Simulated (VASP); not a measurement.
# Sc (P6_3/mmc) in VASP: relaxation of cell and atoms with LDA

Aim: the relaxation of cell and atoms of Sc with LDA.

All numbers are computed with VASP 6.6.1; they aren't measurements. Logs are shortened: lines on timing, memory, paths and dates and some standing lists are left out, and cuts for length are marked.

## 1. The cell of the first run

It takes space group P6_3/mmc (No. 194, hexagonal). The conventional cell has a = 3.309 Å, b = 3.309 Å, c = 5.273 Å, α = 90.00°, β = 90.00°, γ = 120.00°. Sc (site symmetry -6m2) has 12 Sc at 3.26 to 3.31 Å within 4.3 Å.

## 2. Relaxation of cell and atoms, LDA

INCAR

```
ALGO = Normal
EDIFF = 1E-7
EDIFFG = -0.002
ENCUT = 600
GGA = CA
IBRION = 2
ISIF = 3
ISMEAR = -1
LASPH = True
LCHARG = False
LREAL = False
LWAVE = False
NELM = 100
NSW = 100
PREC = Accurate
SIGMA = 0.1
```

KPOINTS

```
k-points
0
Gamma
  16 16 10
```

POSCAR

```
Sc
1.0
    3.3090000000      0.0000000000      0.0000000000
   -1.6545000000      2.8656780611      0.0000000000
    0.0000000000      0.0000000000      5.2733000000
Sc
2
Direct
    0.3333333333      0.6666666667      0.2500000000
    0.6666666667      0.3333333333      0.7500000000
```

Potentials or basis: VASP PAW LDA potentials, release 64 (Sc_sv).

Launch:

```console
> cat potpaw_LDA.64/Sc_sv/POTCAR > POTCAR
> mpirun -np 1 vasp_std > vasp.out
```

OUTCAR:

```text
EDIFF = 1E-7
   EDIFFG = -0.002
   ENCUT = 600
   GGA = CA
   IBRION = 2
   ISIF = 3
   ISMEAR = -1
   LASPH = True
   LREAL = False
   NELM = 100
   NSW = 100
   PREC = Accurate

 ion  position               nearest neighbor table
   1  0.333  0.667  0.250-   2 3.26   2 3.26   2 3.26   2 3.26   2 3.26   2 3.26
   2  0.667  0.333  0.750-   1 3.26   1 3.26   1 3.26   1 3.26   1 3.26   1 3.26

  LATTYP: Found a hexagonal cell.
 ALAT       =     3.3090000000
 C/A-ratio  =     1.5936234512

  Lattice vectors:

 A1 = (   3.3090000000,   0.0000000000,   0.0000000000)
 A2 = (  -1.6545000000,   2.8656780611,   0.0000000000)
 A3 = (   0.0000000000,   0.0000000000,   5.2733000000)

Analysis of symmetry for initial positions (statically):
=====================================================================
 Subroutine PRICEL returns:
 Original cell was already a primitive cell.

 Routine SETGRP: Setting up the symmetry group for a
 hexagonal supercell.

 Subroutine GETGRP returns: Found 24 space group operations
 (whereof 12 operations were pure point group operations)
 out of a pool of 24 trial point group operations.

The static configuration has the point symmetry D_3d.
 The point group associated with its full space group is D_6h.

Analysis of symmetry for dynamics (positions and initial velocities):
=====================================================================
 Subroutine PRICEL returns:
 Original cell was already a primitive cell.

 Routine SETGRP: Setting up the symmetry group for a
 hexagonal supercell.

 Subroutine GETGRP returns: Found 24 space group operations
 (whereof 12 operations were pure point group operations)
 out of a pool of 24 trial point group operations.

The dynamic configuration has the point symmetry D_3d.
 The point group associated with its full space group is D_6h.

 Subroutine INISYM returns: Found 24 space group operations
 (whereof 12 operations are pure point group operations),
 and found     1 'primitive' translations

----------------------------------------------------------------------------------------

                                     Primitive cell

  volume of cell :      50.0042

  direct lattice vectors                    reciprocal lattice vectors
     3.309000000  0.000000000  0.000000000     0.302206105  0.174478776  0.000000000
    -1.654500000  2.865678061  0.000000000     0.000000000  0.348957552  0.000000000
     0.000000000  0.000000000  5.273300000     0.000000000  0.000000000  0.189634574

  length of vectors
     3.309000000  3.309000000  5.273300000     0.348957552  0.348957552  0.189634574

  position of ions in fractional coordinates (direct lattice)
     0.333333333  0.666666667  0.250000000
     0.666666667  0.333333333  0.750000000

  ion indices of the primitive-cell ions
   primitive index   ion index
                 1           1
                 2           2

----------------------------------------------------------------------------------------

 KPOINTS: k-points

Automatic generation of k-mesh.
 Grid dimensions read from file:
 generate k-points for:   16   16   10

 Generating k-lattice:

  Cartesian coordinates                     Fractional coordinates (reciprocal lattice)
     0.018887882  0.010904923  0.000000000     0.062500000  0.000000000  0.000000000
     0.000000000  0.021809847  0.000000000     0.000000000  0.062500000  0.000000000
     0.000000000  0.000000000  0.018963457     0.000000000  0.000000000  0.100000000

  Length of vectors
     0.021809847  0.021809847  0.018963457

  Shift w.r.t. Gamma in fractional coordinates (k-lattice)
     0.000000000  0.000000000  0.000000000

 Subroutine IBZKPT returns following result:
 ===========================================

 Found    180 irreducible k-points:

 Following reciprocal coordinates:
            Coordinates               Weight
  0.000000  0.000000  0.000000      1.000000
  0.062500  0.000000  0.000000      6.000000
  0.125000  0.000000  0.000000      6.000000
  0.187500  0.000000  0.000000      6.000000
  0.250000  0.000000  0.000000      6.000000
  0.312500  0.000000  0.000000      6.000000
[... 16 lines left out ...]
  0.187500  0.187500  0.000000      6.000000
  0.250000  0.187500  0.000000     12.000000
 [... further k-points ...]
   k-points           NKPTS =    180   k-points in BZ     NKDIM =    180   number of bands    NBANDS=     15
   number of dos      NEDOS =    301   number of ions     NIONS =      2
   total plane-waves  NPLWV =  32928
   dimension x,y,z NGX =    28 NGY =   28 NGZ =   42
   dimension x,y,z NGXF=    56 NGYF=   56 NGZF=   84
   ions per type =               2
   NGX,Y,Z   is equivalent  to a cutoff of  14.07, 14.07, 13.24 a.u.
   NGXF,Y,Z  is equivalent  to a cutoff of  28.13, 28.13, 26.48 a.u.
 SYSTEM =  unknown system
   PREC   = accura    normal or accurate (medium, high low for compatibility)
   ISTART =      0    job   : 0-new  1-cont  2-samecut
   ICHARG =      2    charge: 1-file 2-atom 10-const
   ISPIN  =      1    spin polarized calculation?
   LNONCOLLINEAR =      F non collinear calculations
   LSORBIT =      F    spin-orbit coupling
   LASPH  =      T    aspherical Exc in radial PAW
   ENCUT  =  600.0 eV  44.10 Ry    6.64 a.u.   6.61  6.61 10.53*2*pi/ulx,y,z
   NELM   =    100;   NELMIN=  2; NELMDL= -5     # of ELM steps
   EDIFF  = 0.1E-06   stopping-criterion for ELM
   LREAL  =      F    real-space projection
   EDIFFG = -.2E-02   stopping-criterion for IOM
   NSW    =    100    number of steps for IOM
   IBRION =      2    ionic relax: 0-MD 1-quasi-New 2-CG
   NFREE  =      1    steps in history (QN), initial steepest desc. (CG)
   ISIF   =      3    stress and relaxation
   ISYM   =      2    0-nonsym 1-usesym 2-fastsym
   POTIM  = 0.5000    time-step for ionic-motion
   TEBEG  =    0.0;   TEEND  =   0.0 temperature during run
   PSTRESS=    0.0 pullay stress
   NELECT =      22.0000    total number of electrons
   NUPDOWN=      -1.0000    fix difference up-down
   EMIN   =  10.00;   EMAX   =-10.00  energy-range for DOS
   EFERMI =   0.00;   METHOD = LEGACY
   ISMEAR =    -1;   SIGMA  =   0.10  broadening in eV -4-tet -1-fermi 0-gaus
   EFERMI_NEDOS =   21; number of points for ismear=-14 and -15
   IALGO  =     38    algorithm
   IMIX   =      4    mixing-type and parameters
     AMIX     =   0.40;   BMIX     =  1.00
     AMIX_MAG =   1.60;   BMIX_MAG =  1.00
  volume/ion in A,a.u.               =      25.00       168.72
  Fermi-wavevector in a.u.,A,eV,Ry     =   1.245127  2.352948 21.093660  1.550340
  Thomas-Fermi vector in A             =   2.379363
   LORBIT       =      0    0 simple, 1 ext, 2 COOP (PROOUT), +10 PAW based schemes
   GGA     = CA    functional components
   LHFCALC =     F    Hartree Fock is set to
   AEXX    =    0.0000 exact exchange contribution
   IVDW    =     0    specifies the selected vdW correction
   LEPSILON=     F    determine dielectric tensor
   LRPA    =     F    only Hartree local field effects (RPA)
 conjugate gradient relaxation of ions
 non-spin polarized calculation
  energy-cutoff  :      600.00
  volume of cell :       50.00
 maximum number of plane-waves:      1713
 NGX is ok and might be reduce to    28

--------------------------------------- Ionic step        1  -------------------------------------------

 number of electron      22.0000001 magnetization

 Free energy of the ion-electron system (eV)
  ---------------------------------------------------
  ext. energy  EPLUGINS =         0.00000000
  ---------------------------------------------------
  free energy    TOTEN  =       -13.42417530 eV

  energy without entropy =      -13.29379708  energy(sigma->0) =      -13.35898619

------------------------ aborting loop because EDIFF is reached ----------------------------------------

  FORCE on cell =-STRESS in cart. coord.  units (eV):
  Direction    XX          YY          ZZ          XY          YZ          ZX
  --------------------------------------------------------------------------------------
  -------------------------------------------------------------------------------------
  Total       -1.4289901     -1.4289901     -1.9032664      0.0000000      0.0000000      0.0000000
  in kB      -45.7860483    -45.7860483    -60.9822596      0.0000000      0.0000000      0.0000000
  external PRESSURE =     -50.8514521 kB  Pullay stress =       0.0000000 kB
[... 89 lines left out ...]
  FREE ENERGIE OF THE ION-ELECTRON SYSTEM (eV)
  ---------------------------------------------------
  free  energy   TOTEN  =       -13.5070795533 eV

  energy  without entropy=      -13.3884194934  energy(sigma->0) =      -13.44774952

[... ionic steps 4 to 7 ...]

--------------------------------------- Ionic step        8  -------------------------------------------

 number of electron      22.0000003 magnetization

------------------------ aborting loop because EDIFF is reached ----------------------------------------
[... 67 lines left out ...]
--------------------------------------- Ionic step       10  -------------------------------------------

 number of electron      22.0000003 magnetization

 Free energy of the ion-electron system (eV)
  ---------------------------------------------------
  ext. energy  EPLUGINS =         0.00000000
  ---------------------------------------------------
  free energy    TOTEN  =       -13.50902685 eV

  energy without entropy =      -13.39284836  energy(sigma->0) =      -13.45093761

 E-fermi :   3.9648     XC(G=0): -10.4982

 val. band max:        3.9541014449   @ k =   0.3125   0.1250   0.2000
 cond. band min:       3.9655815972   @ k =   0.4375   0.0000   0.3000
 fundamental gap:      0.0114801524
 Fermi energy:         3.9648488950

 k-point     1 :       0.0000    0.0000    0.0000
  band No.  band energies     occupation
      1     -44.6340      2.00000
      2     -44.5244      2.00000
      3     -23.9008      2.00000
      4     -23.4236      2.00000
      5     -23.4236      2.00000
      6     -23.3320      2.00000
      7     -23.3320      2.00000
      8     -23.2977      2.00000
      9      -1.2541      2.00000
     10       2.2100      2.00000
     11       4.9170      0.00015
     12       5.6020      0.00000
     13       5.6020      0.00000
     14       5.9194      0.00000
[... 401 lines left out ...]
      2     -44.5109      2.00000
      3     -23.6935      2.00000
      4     -23.6875      2.00000
      5     -23.6470      2.00000
      6     -23.5247      2.00000
      7     -23.4285      2.00000
      8     -23.4178      2.00000
      9       1.5640      2.00000
     10       3.4330      1.99025
     11       3.4971      1.98156
     12       3.7076      1.85812
     13       5.1119      0.00002
     14       5.6017      0.00000
     15       5.6823      0.00000

 [... further k-points ...]

------------------------ aborting loop because EDIFF is reached ----------------------------------------

  FORCE on cell =-STRESS in cart. coord.  units (eV):
  Direction    XX          YY          ZZ          XY          YZ          ZX
  --------------------------------------------------------------------------------------
  -------------------------------------------------------------------------------------
  Total       -0.0022316     -0.0022316      0.0032144     -0.0000000      0.0000000      0.0000000
  in kB       -0.0789635     -0.0789635      0.1137379     -0.0000000      0.0000000      0.0000000
  external PRESSURE =      -0.0147297 kB  Pullay stress =       0.0000000 kB
[... 17 lines left out ...]
  FREE ENERGIE OF THE ION-ELECTRON SYSTEM (eV)
  ---------------------------------------------------
  free  energy   TOTEN  =       -13.5090268527 eV

  energy  without entropy=      -13.3928483635  energy(sigma->0) =      -13.45093761

 reached required accuracy - stopping structural energy minimisation
```

It took 7.5 min on 1 thread of Intel Xeon 8481C, shared host; peak memory 0.28 GiB.

Results:

* Free energy: -13.5090 eV
* Relaxed volume: 22.64 Å³/atom
* Relaxed cell: a = 3.230 Å, b = 3.230 Å, c = 5.012 Å, α = 90.00°, β = 90.00°, γ = 120.00°
* Space group after relaxing (to 0.1 Å): P6_3/mmc (No. 194)
* Energy gained by relaxing: 42.4 meV/atom
* Ionic steps: 10
* Pressure after relaxing: 0.0 GPa
* Band gap on the k mesh: zero (bands 11 and 12 overlap by 1.62 eV)

Step by step:
```tsv
step	energy change (eV)	largest force (eV/Å)	pressure (GPa)	volume (Å³)
1	0.0000	0.0000	-5.09	50.00
2	-0.0804	0.0000	1.13	44.48
3	-0.0829	0.0000	0.10	45.22
4	-0.0829	0.0000	-0.02	45.31
5	-0.0844	0.0000	-0.06	45.33
6	-0.0848	0.0000	-0.09	45.34
7	-0.0848	0.0000	-0.09	45.34
8	-0.0848	0.0000	-0.09	45.34
9	-0.0848	0.0000	0.04	45.25
10	-0.0849	0.0000	0.00	45.28
```

Final structure:
```yaml
crystal:
  lattice:
    - [3.22998, 0.00000, 0.00000]
    - [-1.61499, 2.79725, 0.00000]
    - [0.00000, 0.00000, 5.01155]
  atoms:
    - { symbol: Sc, position: [0.33333, 0.66667, 0.25000] }
    - { symbol: Sc, position: [0.66667, 0.33333, 0.75000] }
```

LDA usually gives volumes a few per cent too small. Zero-point motion and thermal expansion aren't in these numbers.
